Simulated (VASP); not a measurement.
# MoOs (P1) in VASP: further runs

Runs on MoOs. Level: LDA. Tasks: single point.

Everything below comes from runs of VASP 6.6.1. Logs are shortened: lines on timing, memory, paths and dates and some standing lists are left out, and cuts for length are marked.

### Step 1. The cell of the first run

The typed cell holds 2 atoms: a = 2.782 Å, b = 2.782 Å, c = 4.507 Å, α = 90.00°, β = 90.00°, γ = 120.00°.

### Step 2. Single point, LDA

The input, INCAR:

```
PREC = Accurate
ENCUT = 520
EDIFF = 1E-7
ISMEAR = 1
SIGMA = 0.05
LREAL = False
LASPH = True
NELM = 100
ALGO = Normal
ISIF = 2
LWAVE = False
LCHARG = False
GGA = CA
NBANDS = 18
```

The input, KPOINTS:

```
regular mesh
0
Gamma
  9 9 5
```

The input, POSCAR:

```
MoOs
1.0
    2.7817556900      0.0000000000      0.0000000000
   -1.3908778400      2.4090710900      0.0000000000
    0.0000000000      0.0000000000      4.5070550000
Mo Os
1 1
Direct
    0.7293807655      0.3630244029      0.4657115280
    0.3459277047      0.6924581834     -0.0159768532
```

Potentials or basis: VASP PAW LDA potentials, release 64 (Mo_sv, Os).

On the command line:

```
$ cat potpaw_LDA.64/Mo_sv/POTCAR potpaw_LDA.64/Os/POTCAR > POTCAR
$ mpirun -np 1 vasp_std > vasp.out
```

OUTCAR:

```text
PREC = Accurate
   ENCUT = 520
   EDIFF = 1E-7
   ISMEAR = 1
   LREAL = False
   LASPH = True
   NELM = 100
   ISIF = 2
   GGA = CA

 ion  position               nearest neighbor table
   1  0.729  0.363  0.466-   2 2.63   2 2.71   2 2.77   2 2.77   2 2.84   2 2.90
   2  0.346  0.692  0.984-   1 2.63   1 2.71   1 2.77   1 2.77   1 2.84   1 2.90

  LATTYP: Found a hexagonal cell.
 ALAT       =     2.7817556900
 C/A-ratio  =     1.6202195672

  Lattice vectors:

 A1 = (   2.7817556900,   0.0000000000,   0.0000000000)
 A2 = (  -1.3908778400,   2.4090710900,   0.0000000000)
 A3 = (   0.0000000000,   0.0000000000,   4.5070550000)

Analysis of symmetry for initial positions (statically):
=====================================================================
 Subroutine PRICEL returns:
 Original cell was already a primitive cell.

 Routine SETGRP: Setting up the symmetry group for a
 hexagonal supercell.

 Subroutine GETGRP returns: Found  1 space group operations
 (whereof  1 operations were pure point group operations)
 out of a pool of 24 trial point group operations.

The static configuration has the point symmetry C_1 .

Analysis of symmetry for dynamics (positions and initial velocities):
=====================================================================
 Subroutine PRICEL returns:
 Original cell was already a primitive cell.

 Routine SETGRP: Setting up the symmetry group for a
 hexagonal supercell.

 Subroutine GETGRP returns: Found  1 space group operations
 (whereof  1 operations were pure point group operations)
 out of a pool of 24 trial point group operations.

The dynamic configuration has the point symmetry C_1 .

 Subroutine INISYM returns: Found  1 space group operations
 (whereof  1 operations are pure point group operations),
 and found     1 'primitive' translations

----------------------------------------------------------------------------------------

                                     Primitive cell

  volume of cell :      30.2038

  direct lattice vectors                    reciprocal lattice vectors
     2.781755690  0.000000000  0.000000000     0.359485200  0.207548877  0.000000000
    -1.390877840  2.409071090  0.000000000     0.000000000  0.415097755  0.000000000
     0.000000000  0.000000000  4.507055000     0.000000000  0.000000000  0.221874373

  length of vectors
     2.781755690  2.781755683  4.507055000     0.415097754  0.415097755  0.221874373

  position of ions in fractional coordinates (direct lattice)
     0.729380765  0.363024403  0.465711528
     0.345927705  0.692458183  0.984023147

  ion indices of the primitive-cell ions
   primitive index   ion index
                 1           1
                 2           2

----------------------------------------------------------------------------------------

 KPOINTS: regular mesh

Automatic generation of k-mesh.
 Grid dimensions read from file:
 generate k-points for:    9    9    5

 Generating k-lattice:

  Cartesian coordinates                     Fractional coordinates (reciprocal lattice)
     0.039942800  0.023060986  0.000000000     0.111111111  0.000000000  0.000000000
     0.000000000  0.046121973  0.000000000     0.000000000  0.111111111  0.000000000
     0.000000000  0.000000000  0.044374875     0.000000000  0.000000000  0.200000000

  Length of vectors
     0.046121973  0.046121973  0.044374875

  Shift w.r.t. Gamma in fractional coordinates (k-lattice)
     0.000000000  0.000000000  0.000000000

 Subroutine IBZKPT returns following result:
 ===========================================

 Found    203 irreducible k-points:

 Following reciprocal coordinates:
            Coordinates               Weight
  0.000000  0.000000  0.000000      1.000000
  0.111111  0.000000  0.000000      2.000000
  0.000000  0.111111  0.000000      2.000000
 -0.111111  0.111111  0.000000      2.000000
  0.222222 -0.000000  0.000000      2.000000
  0.000000  0.222222  0.000000      2.000000
[... 16 lines left out ...]
  0.333333  0.111111  0.000000      2.000000
 -0.111111  0.444444  0.000000      2.000000
 [... further k-points ...]
   k-points           NKPTS =    203   k-points in BZ     NKDIM =    203   number of bands    NBANDS=     18
   number of dos      NEDOS =    301   number of ions     NIONS =      2
   total plane-waves  NPLWV =  20736
   dimension x,y,z NGX =    24 NGY =   24 NGZ =   36
   dimension x,y,z NGXF=    48 NGYF=   48 NGZF=   72
   ions per type =               1   1
   NGX,Y,Z   is equivalent  to a cutoff of  14.34, 14.34, 13.28 a.u.
   NGXF,Y,Z  is equivalent  to a cutoff of  28.69, 28.69, 26.56 a.u.
 SYSTEM =  unknown system
   PREC   = accura    normal or accurate (medium, high low for compatibility)
   ISTART =      0    job   : 0-new  1-cont  2-samecut
   ICHARG =      2    charge: 1-file 2-atom 10-const
   ISPIN  =      1    spin polarized calculation?
   LNONCOLLINEAR =      F non collinear calculations
   LSORBIT =      F    spin-orbit coupling
   LASPH  =      T    aspherical Exc in radial PAW
   ENCUT  =  520.0 eV  38.22 Ry    6.18 a.u.   5.17  5.17  8.38*2*pi/ulx,y,z
   NELM   =    100;   NELMIN=  2; NELMDL= -5     # of ELM steps
   EDIFF  = 0.1E-06   stopping-criterion for ELM
   LREAL  =      F    real-space projection
   EDIFFG = 0.1E-05   stopping-criterion for IOM
   NSW    =      0    number of steps for IOM
   IBRION =     -1    ionic relax: 0-MD 1-quasi-New 2-CG
   NFREE  =      0    steps in history (QN), initial steepest desc. (CG)
   ISIF   =      2    stress and relaxation
   ISYM   =      2    0-nonsym 1-usesym 2-fastsym
   POTIM  = 0.5000    time-step for ionic-motion
   TEBEG  =    0.0;   TEEND  =   0.0 temperature during run
   PSTRESS=    0.0 pullay stress
   NELECT =      22.0000    total number of electrons
   NUPDOWN=      -1.0000    fix difference up-down
   EMIN   =  10.00;   EMAX   =-10.00  energy-range for DOS
   EFERMI =   0.00;   METHOD = LEGACY
   ISMEAR =     1;   SIGMA  =   0.05  broadening in eV -4-tet -1-fermi 0-gaus
   EFERMI_NEDOS =   21; number of points for ismear=-14 and -15
   IALGO  =     38    algorithm
   IMIX   =      4    mixing-type and parameters
     AMIX     =   0.40;   BMIX     =  1.00
     AMIX_MAG =   1.60;   BMIX_MAG =  1.00
  volume/ion in A,a.u.               =      15.10       101.91
  Fermi-wavevector in a.u.,A,eV,Ry     =   1.472975  2.783518 29.519934  2.169654
  Thomas-Fermi vector in A             =   2.587924
   LORBIT       =      0    0 simple, 1 ext, 2 COOP (PROOUT), +10 PAW based schemes
   GGA     = CA    functional components
   LHFCALC =     F    Hartree Fock is set to
   AEXX    =    0.0000 exact exchange contribution
   IVDW    =     0    specifies the selected vdW correction
   LEPSILON=     F    determine dielectric tensor
   LRPA    =     F    only Hartree local field effects (RPA)
 non-spin polarized calculation
 Methfessel and Paxton  Order N= 1 SIGMA  =   0.05
  energy-cutoff  :      520.00
  volume of cell :       30.20
 maximum number of plane-waves:       827
 NGX is ok and might be reduce to    24
   NGX = 11   NGY = 11   NGZ = 17

 number of electron      21.9999999 magnetization

 Free energy of the ion-electron system (eV)
  ---------------------------------------------------
  ext. energy  EPLUGINS =         0.00000000
  ---------------------------------------------------
  free energy    TOTEN  =       -24.53889875 eV

  energy without entropy =      -24.53898354  energy(sigma->0) =      -24.53892701

 E-fermi :  10.3171     XC(G=0): -13.7588

 val. band max:       10.3160240612   @ k =  -0.2222  -0.4444   0.4000
 cond. band min:      10.3175578215   @ k =   0.3333  -0.4444  -0.2000
 fundamental gap:      0.0015337603
 Fermi energy:        10.3170755420

 k-point     1 :       0.0000    0.0000    0.0000
  band No.  band energies     occupation
      1     -50.1352      2.00000
      2     -24.4862      2.00000
      3     -23.7447      2.00000
      4     -23.7286      2.00000
      5       1.5110      2.00000
      6       4.5900      2.00000
[... 10 lines left out ...]
     17      20.2269      0.00000
     18      24.0938      0.00000

 k-point     2 :       0.1111    0.0000    0.0000
  band No.  band energies     occupation
      1     -50.1136      2.00000
      2     -24.4678      2.00000
      3     -23.8757      2.00000
      4     -23.7763      2.00000
      5       1.9870      2.00000
      6       4.9884      2.00000
[... 10 lines left out ...]
     17      20.1885      0.00000
     18      24.9653      0.00000

 k-point     3 :       0.0000    0.1111    0.0000
  band No.  band energies     occupation
      1     -50.1136      2.00000
      2     -24.4674      2.00000
      3     -23.8830      2.00000
      4     -23.7688      2.00000
      5       1.9838      2.00000
      6       4.9674      2.00000
[... 10 lines left out ...]
     17      20.1991      0.00000
     18      25.0391      0.00000

 k-point     4 :      -0.1111    0.1111    0.0000
  band No.  band energies     occupation
      1     -50.1136      2.00000
      2     -24.4669      2.00000
      3     -23.8890      2.00000
      4     -23.7624      2.00000
      5       1.9807      2.00000
      6       4.9446      2.00000
[... 10 lines left out ...]
     17      20.2094      0.00000
     18      25.0911      0.00000

 k-point     5 :       0.2222   -0.0000    0.0000
  band No.  band energies     occupation
      1     -50.0585      2.00000
      2     -24.4208      2.00000
      3     -24.2354      2.00000
      4     -23.8586      2.00000
      5       3.2215      2.00000
      6       5.6828      2.00000
[... 10 lines left out ...]
     17      19.9032      0.00000
     18      25.1670      0.00000

 k-point     6 :       0.0000    0.2222    0.0000
  band No.  band energies     occupation
      1     -50.0585      2.00000
      2     -24.4193      2.00000
      3     -24.2416      2.00000
      4     -23.8514      2.00000
      5       3.1973      2.00000
      6       5.5996      2.00000
[... 10 lines left out ...]
     17      19.9403      0.00000
     18      25.4222      0.00000

 k-point     7 :      -0.2222    0.2222    0.0000
  band No.  band energies     occupation
      1     -50.0586      2.00000
      2     -24.4177      2.00000
      3     -24.2472      2.00000
      4     -23.8447      2.00000
      5       3.1741      2.00000
      6       5.5048      2.00000
[... 10 lines left out ...]
     17      19.9811      0.00000
     18      25.5709      0.00000

 k-point     8 :       0.3333    0.0000    0.0000
  band No.  band energies     occupation
      1     -49.9951      2.00000
      2     -24.6290      2.00000
      3     -24.3667      2.00000
      4     -23.9506      2.00000
      5       4.3596      2.00000
      6       5.5606      2.00000
[... 10 lines left out ...]
     17      20.6635      0.00000
     18      21.8018      0.00000
[... 229 lines left out ...]
     17      19.8129      0.00000
     18      23.5784      0.00000

 k-point    20 :      -0.2222    0.3333    0.0000
  band No.  band energies     occupation
      1     -50.0161      2.00000
      2     -24.4722      2.00000
      3     -24.3796      2.00000
      4     -23.9512      2.00000
      5       4.1521      2.00000
      6       5.8116      2.00000
[... 10 lines left out ...]
     17      19.8708      0.00000
     18      23.5751      0.00000

 k-point    21 :       0.1111    0.2222    0.0000
  band No.  band energies     occupation
      1     -50.0159      2.00000
      2     -24.4631      2.00000
      3     -24.3833      2.00000
      4     -23.9625      2.00000
      5       4.2025      2.00000
      6       5.8900      2.00000
[... 10 lines left out ...]
     17      19.7642      0.00000
     18      23.5697      0.00000

 k-point    22 :       0.3333   -0.1111    0.0000
  band No.  band energies     occupation
      1     -50.0159      2.00000
      2     -24.4629      2.00000
      3     -24.3830      2.00000
      4     -23.9626      2.00000
      5       4.2377      2.00000
      6       5.9302      2.00000
[... 10 lines left out ...]
     17      19.8425      0.00000
     18      23.4430      0.00000

 k-point    23 :       0.3333    0.1111    0.0000
  band No.  band energies     occupation
      1     -49.9631      2.00000
      2     -24.7538      2.00000
      3     -24.3391      2.00000
      4     -24.0697      2.00000
      5       4.8690      2.00000
      6       5.8220      2.00000
[... 10 lines left out ...]
     17      20.1295      0.00000
     18      22.2300      0.00000

 k-point    24 :      -0.1111    0.4444    0.0000
  band No.  band energies     occupation
      1     -49.9633      2.00000
      2     -24.7606      2.00000
      3     -24.3351      2.00000
      4     -24.0606      2.00000
      5       4.8029      2.00000
      6       5.6259      2.00000
[... 10 lines left out ...]
     17      20.0701      0.00000
     18      21.6676      0.00000

 [... further k-points ...]

------------------------ aborting loop because EDIFF is reached ----------------------------------------

  FORCE on cell =-STRESS in cart. coord.  units (eV):
  Direction    XX          YY          ZZ          XY          YZ          ZX
  --------------------------------------------------------------------------------------
  -------------------------------------------------------------------------------------
  Total       -2.7996150     -2.7721966     -2.4484423      0.2805025     -0.0492437     -0.3216409
  in kB     -148.5071729   -147.0527502   -129.8790182     14.8794125     -2.6121627    -17.0616233
  external PRESSURE =    -141.8129804 kB  Pullay stress =       0.0000000 kB

 VOLUME and BASIS-vectors are now :
 -----------------------------------------------------------------------------
  energy-cutoff  :      520.00
  volume of cell :       30.20
      direct lattice vectors                 reciprocal lattice vectors
     2.781755690  0.000000000  0.000000000     0.359485200  0.207548877  0.000000000
    -1.390877840  2.409071090  0.000000000     0.000000000  0.415097755  0.000000000
     0.000000000  0.000000000  4.507055000     0.000000000  0.000000000  0.221874373

 POSITION                                       TOTAL-FORCE (eV/Angst)
 -----------------------------------------------------------------------------------
      1.52404      0.87455      2.09899        -0.559473     -0.003765      0.338324
     -0.00084      1.66818      4.43505         0.559473      0.003765     -0.338324
 -----------------------------------------------------------------------------------
    total drift:                               -0.000025     -0.000018      0.000320

  FREE ENERGIE OF THE ION-ELECTRON SYSTEM (eV)
  ---------------------------------------------------
  free  energy   TOTEN  =       -24.5388987486 eV

  energy  without entropy=      -24.5389835377  energy(sigma->0) =      -24.53892701
```

It took 1.8 min on 1 thread of Intel Xeon Platinum 8488C (Sapphire Rapids), shared host; peak memory 0.23 GiB.

Results:

- Free energy: -24.5389 eV
- Pressure: -14.2 GPa
- Largest force: 0.654 eV/Å
- Band gap on the k mesh: zero (bands 11 and 12 overlap by 2.42 eV)

Forces on the atoms (eV/Å):
```
Mo  -0.559 -0.004  0.338
Os   0.559  0.004 -0.338
```

Caveat: the cell stands under tension; spin-orbit coupling is left out, which moves the levels of the heavy elements.

(Part 1 of 2 ends here.)
